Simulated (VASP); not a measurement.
Input of a VASP 6.6.1 run:

File INCAR:

```
  ALGO = Normal
  DIPOL = 0.5 0.5 0.273
  EDIFF = 1E-6
  ENCUT = 520
  GGA = PE
  GGA_COMPAT = False
  IDIPOL = 3
  ISIF = 2
  ISMEAR = 0
  ISPIN = 2
  IVDW = 12
  LASPH = True
  LCHARG = True
  LDIPOL = True
  LELF = True
  LMAXMIX = 4
  LORBIT = 11
  LREAL = False
  LVACPOTAV = True
  LVHAR = True
  LWAVE = False
  MAGMOM = 0 0 0 0 0 0 0 0 2
  NBANDS = 36
  NELM = 200
  NELMDL = -8
  PREC = Accurate
  SIGMA = 0.1
```

Contents of KPOINTS:

```
k-points
0
Gamma
  6 6 1
```

The input POSCAR:

```
TiC8
1.0
    4.9314011428      0.0000000001      0.0000000000
   -2.4657005715      4.2707186659      0.0000000000
    0.0000000000      0.0000000000     15.5000000000
C Ti
8 1
Direct
    0.1666666667      0.3333333333      0.2580645161
    0.1666666667      0.8333333333      0.2580645161
    0.6666666667      0.3333333333      0.2580645161
    0.6666666666      0.8333333333      0.2580645161
    0.3333333334      0.1666666667      0.2580645161
    0.3333333334      0.6666666667      0.2580645161
    0.8333333334      0.1666666667      0.2580645161
    0.8333333333      0.6666666667      0.2580645161
    0.2500000000      0.5000000000      0.3945931429
```

Potentials or basis: VASP PAW PBE potentials, release 64 (C, Ti_sv).

Run with:

```sh
$ cat potpaw_PBE.64/C/POTCAR potpaw_PBE.64/Ti_sv/POTCAR > POTCAR
$ mpirun -np 1 vasp_std > vasp.out
```

Task: Estimate the dispersion energy per atom.

Result: -0.109 eV.

Task: What does it give for the largest force?

Result: 0.492 eV/Å.

Task: Predict the site moments.

Result: C -0.00, +0.00, +0.01 (each value once); Ti +1.70 μB.

Task: Predict the net moment.

Result: 2.57 μB per cell.

Forces on the atoms (eV/Å):
```
C    0.000 -0.296 -0.370
C   -0.419  0.055  0.251
C    0.000 -0.101 -0.142
C    0.419  0.055  0.251
C    0.419 -0.055  0.251
C    0.000  0.296 -0.370
C   -0.419 -0.055  0.251
C    0.000  0.101 -0.142
Ti   0.000  0.000  0.019
```

The PBE+D3(BJ) single point behind this (9 atoms in its input) took 25 min on one MPI rank of Intel Xeon 8259CL. The host was shared with other jobs.
